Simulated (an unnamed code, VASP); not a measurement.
One calculation of Hf3TiN3, two programs

```
Hf Ti N
1.0
     4.47392    0.00000    0.00000
     0.00000    4.47392    0.00000
     0.00000    0.00000    4.47392
Hf Ti N
3 1 3
Cartesian
  0.0000 2.2370 2.2370
  2.2370 0.0000 2.2370
  2.2370 2.2370 0.0000
  0.0000 0.0000 0.0000
  2.2370 0.0000 0.0000
  0.0000 2.2370 0.0000
  0.0000 0.0000 2.2370
```

Alike in both runs: functional PBE; k mesh 4 × 4 × 4; occupations gaussian, width 0.2 eV; collinear spin.

The unnamed code relaxed the structure, and its values are those at the end. VASP's run is a single point on that final structure, the one shown.

```csv
,VASP,unnamed code
version,VASP 6.6.1,unnamed code
potentials or method,"VASP PAW PBE potentials, release 64 (Hf_pv, Ti_sv, N)","scalar-relativistic, plane waves, PAW"
plane-wave cutoff (eV),520,420
valence electrons in the cell,57,105
```

|  | VASP | unnamed code | unnamed code less VASP |
| --- | --- | --- | --- |
| gap on the k mesh at the Fermi level (eV) | none | none | - |
| pressure (GPa) | -1.5 | -0.3 | +1.17 |
| net moment per atom (μB) | 0.00 | 0.00 | 0.000 |

A gap of «none» marks a metal or a gap that the smearing closes. With one functional, cell and mesh, what is left measures potentials, basis and numerics. VASP's potentials hold 57 valence electrons a cell and the unnamed code's 105, so a difference there can come from the potentials and not from the codes. The unnamed code's warnings: seeded moment not kept.

Neither program's run includes spin-orbit coupling.

Run times:

|  | unnamed code | VASP |
| --- | --- | --- |
| wall time | 70 s | not given |
| run on | 1 thread | 1 core |
| processor | Arm Neoverse V2 | Intel Xeon Platinum 8259CL (Skylake/Cascade Lake) |
| launch command | `dft run input.yaml --threads 1 --pin off --max-ram 2560MiB --backend cpu --events-out ev --progress --plain --runs-dir out` | `mpirun -np 1 vasp_std > vasp.out` |

Each time is that of a single run on a shared host, so it is rough. The unnamed code's time covers its whole relaxation, of 5 steps. The unnamed code was a development build. These times show the scale of the cost.
